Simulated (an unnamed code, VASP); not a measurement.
## Two plane-wave programs on HgTe

```
Hg Te
1.0
     4.64244    0.00600   -0.00079
    -2.31603    3.97189   -0.01288
    -0.00177   -0.03433   10.34840
Hg Te
3 3
Cartesian
  0.7063 1.1160 -0.0579
  -1.6264 2.7113 6.7514
  3.4254 -0.0951 3.5012
  1.1585 1.8751 4.9400
  -1.2089 2.0527 1.8111
  2.3560 -0.0947 8.6644
```

Change from the starting cell: kmesh displaced: [4, 4, 2] Gamma-centred.

Alike in both runs: task single point; functional PBEsol; k mesh 4 × 4 × 2; occupations gaussian, width 0.02 eV; no spin polarisation.

```csv
,VASP,unnamed code
version,VASP 6.6.1,unnamed code
potentials or method,"VASP PAW PBE potentials, release 64 (Hg, Te), cutoff 520 eV","scalar-relativistic, plane waves, PAW"
valence electrons in the cell,54,108
```

```tsv
	VASP	unnamed code	unnamed code less VASP
gap on the k mesh at the Fermi level (eV)	0.32	0.33	+0.011
least direct gap on the mesh (eV)	0.94	0.95	+0.014
pressure (GPa)	0.7	0.5	-0.19
traceless stress, the component that is largest in VASP (GPa)	-2.28	-2.23	+0.054
rms of the force components (eV/Å)	0.965	0.940	-0.0250
```

VASP's potentials were made for PBE, not for PBEsol. Atom by atom the forces differ by 0.033 eV/Å (rms over components). VASP's potentials hold 54 valence electrons a cell and the unnamed code's 108, so a difference there can come from the potentials and not from the codes.

Neither program's run includes spin-orbit coupling.

Run times:

- unnamed code: 19 s of wall time on 1 thread of an Arm Neoverse V1, started by `dft run input.yaml --threads 1 --pin off --max-ram 2560MiB --backend cpu --events-out ev --progress --plain --runs-dir out`.

Each run was timed once on a host shared with other jobs, which can slow it. A time includes anything else that the run computed. The unnamed code was a development build. These times show the scale of the cost.
